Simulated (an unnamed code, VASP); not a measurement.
Mg2Si3: VASP beside the unnamed code

```
CELL_PARAMETERS angstrom
4.50728 0.00000 0.00000
-2.25364 3.90342 0.00000
0.00000 0.00000 5.44213
ATOMIC_POSITIONS crystal
Mg 0.33333 0.66667 0.13800
Mg 0.66667 0.33333 0.86200
Si 0.00000 0.00000 0.00000
Si 0.33333 0.66667 0.62500
Si 0.66667 0.33333 0.37500
```

Alike in both runs: task relaxation of cell and atoms; functional PBE; k mesh 12 × 12 × 8; occupations gaussian, width 0.1 eV; no spin polarisation.

```csv
,VASP,unnamed code
version,VASP 6.6.1,unnamed code
potentials or method,"VASP PAW PBE potentials, release 64 (Mg, Si)","scalar-relativistic, plane waves, PAW"
plane-wave cutoff (eV),600,420
valence electrons in the cell,16,32
```

VASP gave:

```
gap on the k mesh at the Fermi level, each at its own relaxed structure (eV)  : none
relaxed volume (Å³/atom)                                                      : 19.98
relaxed length of the cell vector where the two differ most in proportion (Å) : 8.494
```

Estimate the unnamed code's values.

gap on the k mesh at the Fermi level, each at its own relaxed structure (eV): none; relaxed volume (Å³/atom): 20.04; relaxed length of the cell vector where the two differ most in proportion (Å): 8.526.

A gap of «none» marks a metal or a gap that the smearing closes. VASP's potentials hold 16 valence electrons a cell and the unnamed code's 32, so a difference there can come from the potentials and not from the codes.

Time and hardware:

- unnamed code: 6.6 min of wall time on 1 thread of an Arm Neoverse V1, started by `dft run input.yaml --threads 1 --pin off --max-ram 2560MiB --backend cpu --events-out ev --progress --plain --runs-dir out`.

Each time is that of a single run on a host shared with other jobs, which can slow it. The unnamed code's time covers its whole relaxation, of 23 steps. The unnamed code was a development build.
